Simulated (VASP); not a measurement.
# Ti (P6_3/mmc) in VASP: relaxation of volume and atoms at fixed shape with PBE

Aim: the relaxation of volume and atoms at fixed shape of Ti with PBE.

Program: VASP 6.6.1. These are calculated values, not measurements. Logs are shortened: lines on timing, memory, paths and dates and some standing lists are left out, and cuts for length are marked.

### Step 1. The cell of the first run

Symmetry: P6_3/mmc, No. 194, hexagonal system. Conventional cell: a = 2.950 Å, b = 2.950 Å, c = 4.680 Å, α = 90.00°, β = 90.00°, γ = 120.00°. Within 3.8 Å of Ti (site symmetry -6m2) lie 12 Ti at 2.89 to 2.95 Å.

### Step 2. Relaxation of volume and atoms at fixed shape, PBE

INCAR

```
SYSTEM = Ti
PREC = Accurate ; ENCUT = 500
EDIFF = 1E-7 ; ISMEAR = -1
SIGMA = 0.05 ; LREAL = .FALSE.
LASPH = .TRUE. ; NELM = 120
ALGO = Normal ; ISIF = 8
LWAVE = .FALSE. ; LCHARG = .FALSE.
GGA = PE ; IBRION = 2
NSW = 60 ; EDIFFG = -0.02
GGA_COMPAT = .FALSE. ; NELMIN = 4
```

KPOINTS

```
regular mesh
0
G
  10 10 5
  0 0 0
```

POSCAR

```
Ti
1.0
    2.9500000000      0.0000000000      0.0000000000
   -1.4750000000      2.5547750000      0.0000000000
    0.0000000000      0.0000000000      4.6800000000
Ti
2
Direct
    0.3333333333      0.6666666667      0.2500000000
    0.6666666667      0.3333333333      0.7500000000
```

Potentials or basis: VASP PAW PBE potentials, release 64 (Ti_sv).

Launch:

```sh
cat potpaw_PBE.64/Ti_sv/POTCAR > POTCAR
mpirun -np 1 vasp_std > vasp.out
```

OUTCAR:

```text
SYSTEM = Ti
   PREC = Accurate
   ENCUT = 500
   EDIFF = 1E-7
   ISMEAR = -1
   LREAL = .FALSE.
   LASPH = .TRUE.
   NELM = 120
   ISIF = 8
   GGA = PE
   IBRION = 2
   NSW = 60
   EDIFFG = -0.02
   NELMIN = 4

 ion  position               nearest neighbor table
   1  0.333  0.667  0.250-   2 2.89   2 2.89   2 2.89   2 2.89   2 2.89   2 2.89
   2  0.667  0.333  0.750-   1 2.89   1 2.89   1 2.89   1 2.89   1 2.89   1 2.89

  LATTYP: Found a hexagonal cell.
 ALAT       =     2.9500000000
 C/A-ratio  =     1.5864406780

  Lattice vectors:

 A1 = (   2.9500000000,   0.0000000000,   0.0000000000)
 A2 = (  -1.4750000000,   2.5547750000,   0.0000000000)
 A3 = (   0.0000000000,   0.0000000000,   4.6800000000)

Analysis of symmetry for initial positions (statically):
=====================================================================
 Subroutine PRICEL returns:
 Original cell was already a primitive cell.

 Routine SETGRP: Setting up the symmetry group for a
 hexagonal supercell.

 Subroutine GETGRP returns: Found 24 space group operations
 (whereof 12 operations were pure point group operations)
 out of a pool of 24 trial point group operations.

The static configuration has the point symmetry D_3d.
 The point group associated with its full space group is D_6h.

Analysis of symmetry for dynamics (positions and initial velocities):
=====================================================================
 Subroutine PRICEL returns:
 Original cell was already a primitive cell.

 Routine SETGRP: Setting up the symmetry group for a
 hexagonal supercell.

 Subroutine GETGRP returns: Found 24 space group operations
 (whereof 12 operations were pure point group operations)
 out of a pool of 24 trial point group operations.

The dynamic configuration has the point symmetry D_3d.
 The point group associated with its full space group is D_6h.

 Subroutine INISYM returns: Found 24 space group operations
 (whereof 12 operations are pure point group operations),
 and found     1 'primitive' translations

----------------------------------------------------------------------------------------

                                     Primitive cell

  volume of cell :      35.2712

  direct lattice vectors                    reciprocal lattice vectors
     2.950000000  0.000000000  0.000000000     0.338983051  0.195711951  0.000000000
    -1.475000000  2.554775000  0.000000000     0.000000000  0.391423902  0.000000000
[... 97 lines left out ...]
   NUPDOWN=      -1.0000    fix difference up-down
   EMIN   =  10.00;   EMAX   =-10.00  energy-range for DOS
   EFERMI =   0.00;   METHOD = LEGACY
   ISMEAR =    -1;   SIGMA  =   0.05  broadening in eV -4-tet -1-fermi 0-gaus
   EFERMI_NEDOS =   21; number of points for ismear=-14 and -15
   IALGO  =     38    algorithm
   IMIX   =      4    mixing-type and parameters
     AMIX     =   0.40;   BMIX     =  1.00
     AMIX_MAG =   1.60;   BMIX_MAG =  1.00
  volume/ion in A,a.u.               =      17.64       119.01
  Fermi-wavevector in a.u.,A,eV,Ry     =   1.439920  2.721054 28.209911  2.073370
  Thomas-Fermi vector in A             =   2.558722
   LORBIT       =      0    0 simple, 1 ext, 2 COOP (PROOUT), +10 PAW based schemes
   GGA     = PE    functional components
   LHFCALC =     F    Hartree Fock is set to
   AEXX    =    0.0000 exact exchange contribution
   IVDW    =     0    specifies the selected vdW correction
   LEPSILON=     F    determine dielectric tensor
   LRPA    =     F    only Hartree local field effects (RPA)
 conjugate gradient relaxation of ions
 non-spin polarized calculation
  energy-cutoff  :      500.00
  volume of cell :       35.27
 maximum number of plane-waves:       929
 NGX is ok and might be reduce to    24

--------------------------------------- Ionic step        1  -------------------------------------------

 number of electron      24.0000002 magnetization

 Free energy of the ion-electron system (eV)
  ---------------------------------------------------
  ext. energy  EPLUGINS =         0.00000000
  ---------------------------------------------------
  free energy    TOTEN  =       -15.67634176 eV

  energy without entropy =      -15.66004547  energy(sigma->0) =      -15.66819361

------------------------ aborting loop because EDIFF is reached ----------------------------------------

  FORCE on cell =-STRESS in cart. coord.  units (eV):
  Direction    XX          YY          ZZ          XY          YZ          ZX
  --------------------------------------------------------------------------------------
  -------------------------------------------------------------------------------------
  Total       -0.3780560     -0.3780560     -0.4759236      0.0000000      0.0000000      0.0000000
  in kB      -17.1730013    -17.1730021    -21.6185861      0.0000000      0.0000000      0.0000000
  external PRESSURE =     -18.6548631 kB  Pullay stress =       0.0000000 kB
[... 59 lines left out ...]
--------------------------------------- Ionic step        3  -------------------------------------------

 number of electron      24.0000000 magnetization

 Free energy of the ion-electron system (eV)
  ---------------------------------------------------
  ext. energy  EPLUGINS =         0.00000000
  ---------------------------------------------------
  free energy    TOTEN  =       -15.67986991 eV

  energy without entropy =      -15.66411092  energy(sigma->0) =      -15.67199041

 E-fermi :   8.3468     XC(G=0): -11.5058

 val. band max:        8.3281795645   @ k =   0.0000   0.0000   0.4000
 cond. band min:       8.3522243679   @ k =   0.1000   0.1000   0.2000
 fundamental gap:      0.0240448034
 Fermi energy:         8.3467532553

 k-point     1 :       0.0000    0.0000    0.0000
  band No.  band energies     occupation
      1     -48.4989      2.00000
      2     -48.3621      2.00000
      3     -25.0897      2.00000
      4     -24.4403      2.00000
      5     -24.4403      2.00000
      6     -24.3798      2.00000
[... 433 lines left out ...]
      3     -24.9476      2.00000
      4     -24.8391      2.00000
      5     -24.6995      2.00000
      6     -24.5830      2.00000
[... 8 lines left out ...]
     15       9.5368      0.00000
     16      11.3147      0.00000

 [... further k-points ...]

------------------------ aborting loop because EDIFF is reached ----------------------------------------

  FORCE on cell =-STRESS in cart. coord.  units (eV):
  Direction    XX          YY          ZZ          XY          YZ          ZX
  --------------------------------------------------------------------------------------
  -------------------------------------------------------------------------------------
  Total        0.0276727      0.0276727     -0.0586919      0.0000000     -0.0000000      0.0000000
  in kB        1.2786887      1.2786887     -2.7120089      0.0000000     -0.0000000      0.0000000
  external PRESSURE =      -0.0515438 kB  Pullay stress =       0.0000000 kB
[... 17 lines left out ...]
  FREE ENERGIE OF THE ION-ELECTRON SYSTEM (eV)
  ---------------------------------------------------
  free  energy   TOTEN  =       -15.6798699076 eV

  energy  without entropy=      -15.6641109219  energy(sigma->0) =      -15.67199041

 reached required accuracy - stopping structural energy minimisation
```

OSZICAR:

```text
N       E                     dE             d eps       ncg     rms          rms(c)
DAV:   1     0.243778162214E+03    0.24378E+03   -0.13169E+04  1344   0.181E+03
DAV:   2     0.106967920154E+02   -0.23308E+03   -0.23188E+03  1384   0.486E+02
DAV:   3    -0.165456819739E+02   -0.27242E+02   -0.27004E+02  2632   0.135E+02
[... 37 lines left out ...]
DAV:   8    -0.156798708752E+02   -0.59194E-05   -0.15563E-05  1888   0.221E-02    0.311E-03
DAV:   9    -0.156798703909E+02    0.48425E-06   -0.10741E-06  1872   0.924E-03    0.449E-04
DAV:  10    -0.156798700719E+02    0.31896E-06   -0.25335E-08   784   0.163E-03    0.274E-04
DAV:  11    -0.156798698936E+02    0.17835E-06   -0.16357E-08   744   0.109E-03    0.927E-05
DAV:  12    -0.156798699076E+02   -0.14048E-07   -0.66066E-09   728   0.835E-04
   3 F= -.15679870E+02 E0= -.15671990E+02  d E =-.352815E-02
```

CONTCAR:

```text
Ti
   1.00000000000000
     2.9332412940616970    0.0000000000000000    0.0000000000000000
    -1.4666206470308485    2.5402615345886344    0.0000000000000000
     0.0000000000000000    0.0000000000000000    4.6534133071894033
  Ti
     2
Direct
     0.3333333332999970    0.6666666667000030    0.2500000000000000
     0.6666666667000030    0.3333333332999970    0.7500000000000000

  0.00000000E+00  0.00000000E+00  0.00000000E+00
  0.00000000E+00  0.00000000E+00  0.00000000E+00
```

Run time: 99 s. Hardware: 1 thread of Intel Xeon 8481C, shared host; peak memory 0.17 GiB.

What came out:

| Quantity | Value |
| --- | --- |
| Free energy | -15.6799 eV |
| Relaxed volume | 17.34 Å³/atom |
| Relaxed cell | a = 2.933 Å, b = 2.933 Å, c = 4.653 Å, α = 90.00°, β = 90.00°, γ = 120.00° |
| Space group after relaxing (to 0.1 Å) | P6_3/mmc (No. 194) |
| Energy gained by relaxing | 1.8 meV/atom |
| Ionic steps | 3 |
| Pressure after relaxing | 0.0 GPa |
| Band gap on the k mesh | zero (bands 12 and 13 overlap by 1.05 eV) |

Step by step:
| step | energy change (eV) | largest force (eV/Å) | pressure (GPa) | volume (Å³) |
| --- | --- | --- | --- | --- |
| 1 | 0.0000 | 0.0000 | -1.87 | 35.27 |
| 2 | -0.0015 | 0.0000 | 1.46 | 34.23 |
| 3 | -0.0035 | 0.0000 | -0.01 | 34.67 |

Final structure:
```
Ti
1.0
     2.93324    0.00000    0.00000
    -1.46662    2.54026    0.00000
     0.00000    0.00000    4.65341
Ti
2
Direct
  0.33333 0.66667 0.25000
  0.66667 0.33333 0.75000
```

Levels at points of the mesh, in eV from the Fermi level:
```
           k point  band 9  band 10  band 11  band 12  band 13  band 14  band 15  band 16
(0.00, 0.00, 0.00)   -6.21    -2.69     0.77     0.79     0.79     0.89     1.29     1.29
(0.50, 0.00, 0.00)   -2.34    -2.15    -1.84    -0.61     0.50     0.63     1.18     3.36
```

The gap in the log of VASP goes by the Fermi energy; the results here count the filled bands.